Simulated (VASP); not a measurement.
# HfO2 (I4/mmm) in VASP: electric field gradients with PBE

Aim: the electric field gradients of HfO2 with PBE.

Everything below comes from runs of VASP 6.6.1. Logs are shortened: lines on timing, memory, paths and dates and some standing lists are left out, and cuts for length are marked.

## (1) The cell of the first run

It takes space group I4/mmm (No. 139, tetragonal). The conventional cell has a = 3.617 Å, b = 3.617 Å, c = 5.166 Å, α = 90.00°, β = 90.00°, γ = 90.00°. Hf (site symmetry 4/mmm) has 8 O at 2.22 Å within 2.9 Å. O (site symmetry -4m2) has 4 Hf at 2.22 Å and 6 O at 2.56 to 2.58 Å within 2.9 Å.

## (2) Electric field gradients, PBE (zz strain of +1 %)

INCAR

```
  PREC = Accurate
  ENCUT = 520
  EDIFF = 1E-8
  ISMEAR = -1
  SIGMA = 0.01
  LREAL = F
  LASPH = T
  NELM = 120
  ALGO = Normal
  ISIF = 2
  LWAVE = F
  LCHARG = F
  GGA = PE
  LEFG = T
  NBANDS = 18
  GGA_COMPAT = F
```

KPOINTS

```
Automatic mesh
0
Gamma
  9 9 9
```

POSCAR

```
HfO2
1.0
    0.0000000000      2.5575000000      2.5830750000
    2.5575000000      0.0000000000      2.5830750000
    2.5575000000      2.5575000000      0.0000000000
Hf O
1 2
Direct
    0.0000000000      0.0000000000      0.0000000000
    0.2500000000      0.2500000000      0.2500000000
    0.7500000000      0.7500000000      0.7500000000
```

Potentials or basis: VASP PAW PBE potentials, release 64 (Hf_pv, O).

Started as:

```sh
$ cat potpaw_PBE.64/Hf_pv/POTCAR potpaw_PBE.64/O/POTCAR > POTCAR
$ mpirun -np 1 vasp_std > vasp.out
```

OUTCAR:

```text
PREC = Accurate
   ENCUT = 520
   EDIFF = 1E-8
   ISMEAR = -1
   LREAL = F
   LASPH = T
   NELM = 120
   ISIF = 2
   GGA = PE

 ion  position               nearest neighbor table
   1  0.000  0.000  0.000-   3 2.22   3 2.22   3 2.22   2 2.22   3 2.22   2 2.22   2 2.22   2 2.22

   2  0.250  0.250  0.250-   1 2.22   1 2.22   1 2.22   1 2.22
   3  0.750  0.750  0.750-   1 2.22   1 2.22   1 2.22   1 2.22

  LATTYP: Found a body centered tetragonal cell.
 ALAT       =     3.6168511858
 C/A-ratio  =     1.4283556980

  Lattice vectors:

 A1 = (  -2.5575000000,   0.0000000000,   2.5830750000)
 A2 = (   2.5575000000,   0.0000000000,   2.5830750000)
 A3 = (   0.0000000000,   2.5575000000,  -2.5830750000)

Analysis of symmetry for initial positions (statically):
=====================================================================
 Subroutine PRICEL returns:
 Original cell was already a primitive cell.

 Routine SETGRP: Setting up the symmetry group for a
 body centered tetragonal supercell.

 Subroutine GETGRP returns: Found 16 space group operations
 (whereof 16 operations were pure point group operations)
 out of a pool of 16 trial point group operations.

The static configuration has the point symmetry D_4h.

Analysis of symmetry for dynamics (positions and initial velocities):
=====================================================================
 Subroutine PRICEL returns:
 Original cell was already a primitive cell.

 Routine SETGRP: Setting up the symmetry group for a
 body centered tetragonal supercell.

 Subroutine GETGRP returns: Found 16 space group operations
 (whereof 16 operations were pure point group operations)
 out of a pool of 16 trial point group operations.

The dynamic configuration has the point symmetry D_4h.

 Subroutine INISYM returns: Found 16 space group operations
 (whereof 16 operations are pure point group operations),
 and found     1 'primitive' translations

----------------------------------------------------------------------------------------

                                     Primitive cell

  volume of cell :      33.7908
[... 131 lines left out ...]
  ---------------------------------------------------
  ext. energy  EPLUGINS =         0.00000000
  ---------------------------------------------------
  free energy    TOTEN  =       -30.21607856 eV

  energy without entropy =      -30.21607856  energy(sigma->0) =      -30.21607856

 E-fermi :   4.2873     XC(G=0): -11.6447

 val. band max:        3.9575676494   @ k =  -0.4444   0.0000   0.4444
 cond. band min:       7.7067439094   @ k =   0.0000   0.0000   0.0000
 fundamental gap:      3.7491762600
 Fermi energy:         4.2872814773

 k-point     1 :       0.0000    0.0000    0.0000
  band No.  band energies     occupation
      1     -25.8887      2.00000
      2     -25.8887      2.00000
      3     -25.8803      2.00000
      4     -14.5360      2.00000
      5     -11.6818      2.00000
      6      -1.1534      2.00000
[... 481 lines left out ...]
      5     -12.6631      2.00000
      6      -2.1399      2.00000
[... 10 lines left out ...]
     17      15.6343      0.00000
     18      17.2148      0.00000

 [... further k-points ...]

------------------------ aborting loop because EDIFF is reached ----------------------------------------

  FORCE on cell =-STRESS in cart. coord.  units (eV):
  Direction    XX          YY          ZZ          XY          YZ          ZX
  --------------------------------------------------------------------------------------
  -------------------------------------------------------------------------------------
  Total       -1.4158185     -1.4158185     -2.3546406      0.0000000      0.0000000      0.0000000
  in kB      -67.1304965    -67.1304965   -111.6443906      0.0000000      0.0000000      0.0000000
  external PRESSURE =     -81.9684612 kB  Pullay stress =       0.0000000 kB

 VOLUME and BASIS-vectors are now :
 -----------------------------------------------------------------------------
  energy-cutoff  :      520.00
  volume of cell :       33.79
      direct lattice vectors                 reciprocal lattice vectors
     0.000000000  2.557500000  2.583075000    -0.195503421  0.195503421  0.193567744
     2.557500000  0.000000000  2.583075000     0.195503421 -0.195503421  0.193567744
     2.557500000  2.557500000  0.000000000     0.195503421  0.195503421 -0.193567744

 POSITION                                       TOTAL-FORCE (eV/Angst)
 -----------------------------------------------------------------------------------
      0.00000      0.00000      0.00000         0.000000     -0.000000     -0.000000
      1.27875      1.27875      1.29154        -0.000000     -0.000000      0.000000
      3.83625      3.83625      3.87461         0.000000      0.000000     -0.000000
 -----------------------------------------------------------------------------------
    total drift:                                0.000000      0.000000      0.000000

  FREE ENERGIE OF THE ION-ELECTRON SYSTEM (eV)
  ---------------------------------------------------
  free  energy   TOTEN  =       -30.2160785572 eV

  energy  without entropy=      -30.2160785572  energy(sigma->0) =      -30.21607856

 Electric field gradients (V/A^2)
---------------------------------------------------------------------
 ion       V_xx      V_yy      V_zz      V_xy      V_xz      V_yz
---------------------------------------------------------------------
   1       4.677     4.677    -9.354    -0.000    -0.000    -0.000
   2      -1.764    -1.764     3.528    -0.001    -0.001    -0.001
   3      -1.764    -1.764     3.528    -0.001    -0.001    -0.001
---------------------------------------------------------------------

 Electric field gradients after diagonalization (V/A^2)
 (convention: |V_zz| > |V_xx| > |V_yy|)
----------------------------------------------------------------------
 ion       V_xx      V_yy      V_zz     asymmetry (V_yy - V_xx)/ V_zz
----------------------------------------------------------------------
   1       4.677     4.677    -9.354       0.000
   2      -1.765    -1.763     3.528       0.001
   3      -1.765    -1.763     3.528       0.001
----------------------------------------------------------------------

           NMR quadrupolar parameters

 Cq : quadrupolar parameter    Cq=e*Q*V_zz/h
 eta: asymmetry parameters     (V_yy - V_xx)/ V_zz
 Q  : nuclear electric quadrupole moment in mb (millibarn)
----------------------------------------------------------------------
 ion       Cq(MHz)       eta       Q (mb)
----------------------------------------------------------------------
   1      -0.023       0.000       1.000
   2       0.009       0.001       1.000
   3       0.009       0.001       1.000
----------------------------------------------------------------------
```

stdout:

```text
POSCAR found type information on POSCAR HfO
 POSCAR found :  2 types and       3 ions
 scaLAPACK will be used
 LDA part: xc-table for (Slater+PW92), standard interpolation
 POSCAR, INCAR and KPOINTS ok, starting setup
 FFT: planning ... GRIDC
 FFT: planning ... GRID_SOFT
 FFT: planning ... GRID
 WAVECAR not read
 entering main loop
ion   1

ion   2

ion   3
```

It took 96 s on 1 thread of Intel Xeon 8259CL, shared host; peak memory 0.19 GiB.

Results:

```yaml
Free_energy: -30.2161 eV
Pressure: -8.2 GPa
Band_gap_on_the_k_mesh: 3.75 eV (least direct gap 3.88 eV)
Largest_electric_field_gradient_by_atom: Hf -9.4; O +3.5 V/Å²
```

Electric field gradients, principal values (V/Å²):
```tsv
atom	least	middle	greatest (by size)
1 Hf	4.677	4.677	-9.354
2 O	-1.763	-1.765	3.528
3 O	-1.763	-1.765	3.528
```

Caveat: the cell differs from its parent crystal (zz strain of +1 %); the cell stands under tension; without QUAD_EFG the Cq values of the log hold for a quadrupole moment of 1 mb, not for the nuclei; spin-orbit coupling is left out, which moves the levels of the heavy elements.
